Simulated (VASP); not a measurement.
A run of VASP 6.6.1:

INCAR

```
ALGO     = Normal         # electronic algorithm
EDIFF    = 1E-6           # SCF threshold, eV
ENCUT    = 520            # plane-wave cutoff, eV
GGA      = PS             # functional
ISIF     = 2              # what is computed and relaxed
ISMEAR   = 0              # smearing method
LASPH    = T              # aspherical terms in the spheres
LCHARG   = F              # write CHGCAR
LREAL    = Auto         
LWAVE    = F              # write WAVECAR
NBANDS   = 102            # bands
NELM     = 60             # most SCF steps
PREC     = Accurate       # precision mode
SIGMA    = 0.1            # smearing width, eV
```

Contents of KPOINTS:

```
k-points
0
Gamma
  2 2 3
```

The input POSCAR:

```
Y4Si8Ru7
1.0
    0.0000000000      8.2516740000      0.0000004400
    8.2516740000      0.0000000000      0.0000004400
    2.0629187500      2.0629187500     -4.7342827800
Y Ru Si
4 7 8
Direct
   -0.0032235603     -0.0036088155      0.0112145808
   -0.0000633707      0.4999837712      0.0005545127
    0.4998272116      0.0000102048      0.0006140782
    0.5032924179      0.5030550116     -0.0099756519
    0.1258852208      0.3738847176      0.5006577195
    0.3753863928      0.6248910388      0.4941968084
    0.1272195498      0.8741099384      0.4972492244
    0.8749819615      0.1244326790      0.5070287415
    0.6256847420      0.3725861587      0.5040263859
    0.8759460023      0.6238072242      0.5006717533
    0.3736019213      1.1262039994      0.5006681624
    0.1848275109      0.1847797630      0.2589746366
    0.3150234621      0.3150239469      0.7422789133
    0.1877150036      0.6855250237      0.2496928129
    0.3296619561      0.8197920800      0.7171203461
    0.6799892824      0.1700898365      0.2842953065
    0.8142600987      0.3120268549      0.7516210292
    0.6816573545      0.6853864160      0.2738720228
    0.8144282329      0.8181582640      0.7273920630
```

Potentials or basis: VASP PAW PBE potentials, release 64 (Y_sv, Ru_pv, Si).

Command:

```bash
$ cat potpaw_PBE.64/Y_sv/POTCAR potpaw_PBE.64/Ru_pv/POTCAR potpaw_PBE.64/Si/POTCAR > POTCAR
$ mpirun -np 1 vasp_std > vasp.out
```

Hardware: 1 thread of Intel(R) Xeon(R) Platinum 8488C (Sapphire Rapids) (shared host).

Problem. Estimate the wall time of this run.

Solution. Wall time 7 min on 1 thread of Intel(R) Xeon(R) Platinum 8488C (Sapphire Rapids), with other jobs on the host, peak memory 0.52 GiB. Counts: scf iterations 18, k points 8.
